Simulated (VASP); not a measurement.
Set up this calculation in VASP 6.6.1, as the native input.

* Task: single point
* Functional: RPBE
* Potentials or basis: VASP PAW PBE potentials, release 64 (Rh_pv)
* Cutoff: 520 eV
* k mesh: 6 × 12 × 1
* Occupations: gaussian, width 0.1 eV
* Spin: no spin polarisation
* Dipole correction: yes
* Further INCAR settings: ALGO = Fast; EDIFF = 1e-07; NBANDS = 70

The structure of Rh lies in POSCAR:

```
Rh
1.0
    5.4496802796      0.0000000000      0.0000000000
   -1.3624200699      2.3597807823      0.0000000000
    0.0000000000      0.0000000000     23.6744679731
Rh
8
Direct
    0.3333333333      0.3333333333      0.3590365794
    0.8333333333      0.3333333333      0.3590365794
    0.6666666667      0.6666666667      0.4530121931
    0.1666666667      0.6666666667      0.4530121931
   -0.0000000951     -0.0000000951      0.5448939773
    0.4999999049     -0.0000000951      0.5448939773
    0.3333333054      0.3333333054      0.6374294190
    0.8333333054      0.3333333054      0.6374294190
```

These files were run (other wordings do the same):

INCAR

```
SYSTEM = Rh
PREC = Accurate ; ENCUT = 520
EDIFF = 1E-7 ; ISMEAR = 0
SIGMA = 0.1 ; LREAL = .False.
LASPH = .True. ; NELM = 100
ALGO = Fast ; ISIF = 2
LWAVE = .False. ; LCHARG = .False.
LDIPOL = .True. ; IDIPOL = 3
DIPOL = 0.5 0.5 0.499 ; GGA = RP
NBANDS = 70
```

KPOINTS

```
regular mesh
0
Gamma
  6 12 1
  0 0 0
```

Potentials or basis: VASP PAW PBE potentials, release 64 (Rh_pv).

Run with:

```console
$ cat potpaw_PBE.64/Rh_pv/POTCAR > POTCAR
$ mpirun -np 1 vasp_std > vasp.out
```

It gave:

```yaml
Largest_force: 0.235 eV/Å
Band_gap_on_the_k_mesh: zero (bands 60 and 61 overlap by 1.28 eV)
```

Caveat: the PAW data sets were made with another functional, which shifts forces and pressure a little.

Run time: 31 min on 1 thread of Intel(R) Xeon(R) 6975P-C (Granite Rapids), on a shared host, peak memory 0.61 GiB.
